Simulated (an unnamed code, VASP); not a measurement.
**SiC: VASP beside the unnamed code**

```
Si C
1.0
     3.09287    0.00000    0.00000
     0.00000    5.07109    0.00000
     0.00000    0.00000   17.57136
Si C
4 4
Cartesian
  1.5464 -0.1221 7.2882
  0.0000 2.5497 7.7550
  3.0929 0.0142 9.8163
  1.5464 2.4134 10.2831
  1.5464 3.2159 7.0842
  0.0000 0.6750 7.8310
  3.0929 3.2106 9.7404
  1.5464 0.6804 10.4872
```

Alike in both runs: functional PBE; k mesh 8 × 6 × 1; occupations gaussian, width 0.03 eV; no spin polarisation.

The unnamed code relaxed the structure, and its values are those at the end. VASP's run is a single point on that final structure, the one shown.

|  | VASP | unnamed code |
| --- | --- | --- |
| version | VASP 6.6.1 | unnamed code |
| potentials or method | VASP PAW PBE potentials, release 64 (Si, C), cutoff 520 eV | scalar-relativistic, plane waves, PAW |
| valence electrons in the cell | 32 | 32 |

|  | VASP | unnamed code | unnamed code less VASP |
| --- | --- | --- | --- |
| gap on the k mesh at the Fermi level (eV) | 1.25 | 1.26 | +0.011 |
| least direct gap on the mesh (eV) | 2.05 | 2.06 | +0.013 |
| rms of the force components (eV/Å) | 0.006 | 0.004 | -0.0017 |

With one functional, cell and mesh, what is left measures potentials, basis and numerics. The unnamed code's warnings: xc potential rough in thin density.

Time and hardware:

|  | VASP | unnamed code |
| --- | --- | --- |
| wall time | not given | 35 s |
| run on | 1 core | 2 threads |
| processor | Intel Xeon 8259CL | AMD EPYC 7R13 (Zen 3) |
| launch command | `mpirun -np 1 vasp_std > vasp.out` | `dft run input.yaml --threads 2 --pin off --max-ram 32768MiB --backend cpu --events-out ev --progress --plain --runs-dir out` |

Each time is that of a single run on a host shared with other jobs, which can slow it. The unnamed code's time covers its whole relaxation, of 7 steps. The unnamed code was a development build.
